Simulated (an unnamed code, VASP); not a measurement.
# One calculation of Be4Se3, two programs

```
CELL_PARAMETERS angstrom
6.23425 0.00000 0.00000
-3.11713 5.39902 0.00000
0.00000 0.00000 4.64845
ATOMIC_POSITIONS crystal
Be 0.00000 0.00000 0.77596
Be 0.00000 0.00000 0.22404
Be 0.33333 0.66667 0.50000
Be 0.66667 0.33333 0.50000
Se 0.31787 0.00000 0.50000
Se 0.00000 0.31787 0.50000
Se 0.68213 0.68213 0.50000
```

Alike in both runs: task relaxation of cell and atoms; functional PBE; k mesh 6 × 6 × 6; occupations gaussian, width 0.02 eV; no spin polarisation.

```csv
,VASP,unnamed code
version,VASP 6.6.1,unnamed code
potentials or method,"VASP PAW PBE potentials, release 64 (Be, Se)","scalar-relativistic, plane waves, PAW"
plane-wave cutoff (eV),600,420
valence electrons in the cell,26,56
```

```tsv
	VASP	unnamed code	unnamed code less VASP
gap on the k mesh at the Fermi level, each at its own relaxed structure (eV)	0.69	0.69	0.000
relaxed volume (Å³/atom)	22.37	22.34	-0.029
relaxed length of the cell vector where the two differ most in proportion (Å)	6.237	6.231	-0.0061
```

VASP's potentials hold 26 valence electrons a cell and the unnamed code's 56, so a difference there can come from the potentials and not from the codes.

Time and hardware:

|  | VASP | unnamed code |
| --- | --- | --- |
| wall time | not given | 47 s |
| run on | 1 core | 1 thread |
| processor | Intel Xeon 6975P-C (Granite Rapids) | Intel Xeon Platinum 8259CL (Skylake/Cascade Lake) |
| launch command | `mpirun -np 1 vasp_std > vasp.out` | `dft run input.yaml --threads 1 --pin off --max-ram 2560MiB --backend cpu --events-out ev --progress --plain --runs-dir out` |

Each run was timed once on a shared host, so it is rough. The unnamed code's time covers its whole relaxation, of 4 steps. The unnamed code was a development build.
